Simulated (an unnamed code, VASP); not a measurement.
# Ru in VASP and in the unnamed code

INCAR

```
PREC = Accurate ; ENCUT = 520
EDIFF = 1E-7 ; ISMEAR = -1
SIGMA = 0.1 ; LREAL = F
LASPH = T ; NELM = 60
ALGO = Normal ; ISIF = 2
LWAVE = F ; LCHARG = F
GGA = RP ; NBANDS = 36
```

The input KPOINTS:

```
Automatic mesh
0
Gamma
  15 15 4
```

The input POSCAR:

```
Ru
1.0
    2.7234223836      0.0000000000      0.0000000000
   -1.3617111918      2.3585529694      0.0000000000
    0.0000000000      0.0000000000      8.7429667378
Ru
4
Direct
    0.0000000000      0.0000000000      1.0000000000
    0.0000000000      0.0000000000      0.5000000000
    0.3333333333      0.6666666667      0.2500000000
    0.6666666667      0.3333333333      0.7500000000
```

Input for the unnamed code:

```yaml
crystal:
  lattice:
    - [2.7234223836, 0.0, 0.0]
    - [-1.3617111918, 2.3585529694, 0.0]
    - [0.0, 0.0, 8.7429667378]
  atoms:
    - { symbol: Ru, position: [0.0, 0.0, 1.0] }
    - { symbol: Ru, position: [0.0, 0.0, 0.5] }
    - { symbol: Ru, position: [0.3333333333, 0.6666666667, 0.25] }
    - { symbol: Ru, position: [0.6666666667, 0.3333333333, 0.75] }
hamiltonian:
  xc: rpbe
  pseudopotentials:
    kind: paw
    paw:
      Ru: "pseudopotentials/Ru.paw"
basis:
  ecutwfc: 420
  fft_grid_basis: typed
kpoints:
  mp_grid: { grid: [15, 15, 4], shift: [0, 0, 0] }
magnetization:
  spin_polarized: false
scf:
  occupations: { method: fermi_dirac, width: 0.1 }
  lower_state_search: "off"
output:
  stress: true
  write_density: true
  write_potential: true
  elf: true
  volumetric_format: npy
```

Alike in both runs: task single point; functional RPBE; k mesh 15 × 15 × 4; occupations fermi-dirac, width 0.1 eV; no spin polarisation.

```csv
,VASP,unnamed code
version,VASP 6.6.1,unnamed code
potentials or method,"VASP PAW PBE potentials, release 64 (Ru_pv)","plane waves (420 eV) with PAW, scalar-relativistic"
plane-wave cutoff (eV),520,420
valence electrons in the cell,56,64
```

|  | VASP | unnamed code | unnamed code less VASP |
| --- | --- | --- | --- |
| pressure (GPa) | -0.2 | -0.2 | +0.07 |
| traceless stress, the component that is largest in VASP (GPa) | 0.72 | 0.72 | 0.000 |

VASP's potentials were made for PBE, not for RPBE. The functional is the same, so the differences come from potentials, cutoffs and numerics. VASP's potentials hold 56 valence electrons a cell and the unnamed code's 64, so a difference there can come from the potentials and not from the codes.
